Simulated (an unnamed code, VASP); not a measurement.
## Two plane-wave programs on CdTe

Contents of INCAR:

```
ALGO     = Normal         # electronic algorithm
EDIFF    = 1E-7           # SCF threshold, eV
ENCUT    = 520            # plane-wave cutoff, eV
GGA      = PE             # functional
GGA_COMPAT= F            
ISIF     = 2              # what is computed and relaxed
ISMEAR   = 0              # smearing method
LASPH    = T              # aspherical terms in the spheres
LCHARG   = T              # write CHGCAR
LORBIT   = 11             # projections on sites
LORBMOM  = T            
LREAL    = F              # projectors in reciprocal space
LSORBIT  = T              # spin-orbit coupling
LVHAR    = T            
LWAVE    = F              # write WAVECAR
MAGMOM   = 0 0 0 0 0 0    # initial moments
NBANDS   = 30             # bands
NELM     = 150            # most SCF steps
PREC     = Accurate       # precision mode
SIGMA    = 0.05           # smearing width, eV
```

The input KPOINTS:

```
k-points
0
Gamma
  10 10 10
```

The input POSCAR:

```
CdTe
1.0
    0.0000000000      3.3530250596      3.3530250596
    3.3530250596      0.0000000000      3.3530250596
    3.3530250596      3.3530250596      0.0000000000
Cd Te
1 1
Direct
    0.0000000000      0.0000000000      0.0000000000
    0.2500000000      0.2500000000      0.2500000000
```

Input for the unnamed code:

```yaml
crystal:
  lattice:
    - [0.0, 3.3530250596, 3.3530250596]
    - [3.3530250596, 0.0, 3.3530250596]
    - [3.3530250596, 3.3530250596, 0.0]
  atoms:
    - { symbol: Cd, position: [0.0, 0.0, 0.0] }
    - { symbol: Te, position: [0.25, 0.25, 0.25] }
basis:
  ecutwfc: 420
  ecutrho_ratio: 4
kpoints:
  mp_grid: { grid: [10, 10, 10] }
hamiltonian:
  xc: pbe
scf:
  occupations: { method: gaussian, width: 0.05 }
output:
  forces: true
  stress: true
  eigenvalues: true
  populations: true
  write_density: true
  write_potential: true
  elf: true
  volumetric_format: npy
magnetization:
  noncollinear: true
  spin_orbit: true
```

Alike in both runs: task single point; functional PBE; k mesh 10 × 10 × 10; occupations gaussian, width 0.05 eV; non-collinear spin, spin-orbit coupling.

```csv
,VASP,unnamed code
version,VASP 6.6.1,unnamed code
potentials or method,"VASP PAW PBE potentials, release 64 (Cd, Te)","plane waves, PAW"
plane-wave cutoff (eV),520,420
valence electrons in the cell,18,36
```

The unnamed code gave:

| Quantity | Value |
| --- | --- |
| pressure (GPa) | -1.2 |

**Question.** What did VASP give for the same quantities?

**Answer.** Pressure (GPa): -1.1.

VASP's potentials hold 18 valence electrons a cell and the unnamed code's 36, so a difference there can come from the potentials and not from the codes.

How long it took:

|  | unnamed code | VASP |
| --- | --- | --- |
| wall time | 13 s | not given |
| run on | 4 threads | 1 core |
| processor | Arm Neoverse V1 | Intel Xeon 8259CL |
| launch command | `dft run input.yaml --threads 4 --pin off --max-ram 7168MiB --backend cpu --events-out ev --progress --plain --runs-dir out` | `mpirun -np 1 vasp_ncl > vasp.out` |

Each run was timed once on a shared host, so it is rough. A time includes anything else that the run computed. The unnamed code was a development build.
